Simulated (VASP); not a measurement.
Write the native input for VASP 6.6.1 that does the following.

- Task: single point
- Functional: PBE
- Potentials or basis: VASP PAW PBE potentials, release 64 (Yb, Al, As)
- Cutoff: 520 eV
- k mesh: 9 × 9 × 8
- Occupations: gaussian, width 0.1 eV
- Spin: no spin polarisation
- Dipole correction: no
- k mesh for the DOS: 14 × 14 × 12
- Occupations for the DOS: tetrahedron
- Further INCAR settings: ALGO = Normal; EDIFF = 1e-07; NBANDS = 42

The system is Yb2AlAs3.

```
Yb Al As
1.0
     5.95663    0.00000    0.00000
    -2.97831    5.15859    0.00000
     0.00000    0.00000    4.63109
Yb Al As
2 1 3
Direct
  0.33333 0.66667 0.00000
  0.66667 0.33333 0.00000
  0.00000 0.00000 0.00000
  0.50000 0.00000 0.50000
  0.50000 0.50000 0.50000
  0.00000 0.50000 0.50000
```

One way to write it, as run:

POSCAR

```
Yb2AlAs3
1.0
    5.9566250317      0.0000000000      0.0000000000
   -2.9783125158      5.1585885983      0.0000000000
    0.0000000000      0.0000000000      4.6310912747
Yb Al As
2 1 3
Direct
    0.3333333333      0.6666666667      0.0000000000
    0.6666666667      0.3333333333      0.0000000000
    0.0000000000      0.0000000000      0.0000000000
    0.5000000000      0.0000000000      0.5000000000
    0.5000000000      0.5000000000      0.5000000000
    0.0000000000      0.5000000000      0.5000000000
```

INCAR.step1

```
ALGO = Normal
EDIFF = 1E-7
ENCUT = 520
GGA = PE
ISIF = 2
ISMEAR = 0
LASPH = True
LCHARG = True
LMAXMIX = 6
LREAL = False
LWAVE = False
NBANDS = 42
NELM = 60
PREC = Accurate
SIGMA = 0.1
```

KPOINTS.step1

```
k-points
0
Gamma
  9 9 8
```

INCAR.step2

```
ALGO = Normal
EDIFF = 1E-7
ENCUT = 520
GGA = PE
ICHARG = 11
ISIF = 2
ISMEAR = -5
LASPH = True
LCHARG = False
LMAXMIX = 6
LORBIT = 11
LREAL = False
LWAVE = False
NBANDS = 42
NEDOS = 1001
NELM = 60
PREC = Accurate
SIGMA = 0.1
```

KPOINTS.step2

```
k-points
0
Gamma
  14 14 12
```

Potentials or basis: VASP PAW PBE potentials, release 64 (Yb, Al, As).

Command:

```bash
$ cat potpaw_PBE.64/Yb/POTCAR potpaw_PBE.64/Al/POTCAR potpaw_PBE.64/As/POTCAR > POTCAR
$ cp INCAR.step1 INCAR
$ cp KPOINTS.step1 KPOINTS
$ mpirun -np 1 vasp_std > vasp.out
$ cp INCAR.step2 INCAR
$ cp KPOINTS.step2 KPOINTS
$ mpirun -np 1 vasp_std > vasp.out
```

It gave:

The valence electrons inside the program's atomic spheres are Yb 22.22; Al 0.73; As 2.73.

Run time: 23 min on 1 thread of AMD EPYC 9R45 96-Core Processor (Zen 5), on a shared host, peak memory 0.94 GiB.
